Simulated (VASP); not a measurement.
A run of VASP 6.6.1:

File INCAR:

```
SYSTEM = ZrTaC2
PREC = Accurate
ENCUT = 520
EDIFF = 1E-6
ISMEAR = -1
SIGMA = 0.3
LREAL = Auto
LASPH = .True.
NELM = 100
ALGO = Fast
ISIF = 2
LWAVE = .False.
LCHARG = .True.
GGA = PE
LELF = .True.
LVHAR = .True.
NBANDS = 76
```

File KPOINTS:

```
Automatic mesh
0
Gamma
  2 2 2
  0 0 0
```

File POSCAR:

```
ZrTaC2
1.0
   -3.2325520000     -1.8663150000      5.3064720000
    3.2325520000     -1.8663150000      5.3064720000
    0.0000000000      3.7326290000      5.3064720000
Zr Ta C
4 4 8
Direct
    0.0348602263     -0.0283715485      0.0172559118
    0.4884702356      0.4971011873      0.0481662469
    0.4959763374      0.0005164036      0.5027587392
   -0.0043348895      0.4890214432      0.5254949756
    0.5161583306      0.5074036377      0.4868389157
   -0.0171538270      0.0068210387      0.5301131621
    0.0185180714      0.4982009968     -0.0282212489
    0.5015112699      0.0032980934      0.0029291116
    0.7706583272      0.7324532187      0.7665320139
    0.2235556182      0.2628743979      0.2602807929
    0.2546412873      0.2458247238      0.7549443632
    0.7583842505      0.7433187542      0.2399249545
    0.2653703736      0.7439086926      0.2740783133
    0.7696113669      0.2368125132      0.7252539654
    0.7541241623      0.2613556005      0.2638636504
    0.2443927200      0.7295202601      0.7844681063
```

Potentials or basis: VASP PAW PBE potentials, release 64 (Zr_sv, Ta_pv, C).

Run with:

```sh
$ cat potpaw_PBE.64/Zr_sv/POTCAR potpaw_PBE.64/Ta_pv/POTCAR potpaw_PBE.64/C/POTCAR > POTCAR
$ mpirun -np 1 vasp_std > vasp.out
```

Hardware: 1 thread of Intel(R) Xeon(R) Platinum 8488C (Sapphire Rapids) (shared host).

Estimate the wall time of this run.

It took 8.5 min on 1 thread of Intel(R) Xeon(R) Platinum 8488C (Sapphire Rapids), on a shared host, peak memory 0.39 GiB. Counts: scf iterations 34, k points 8.
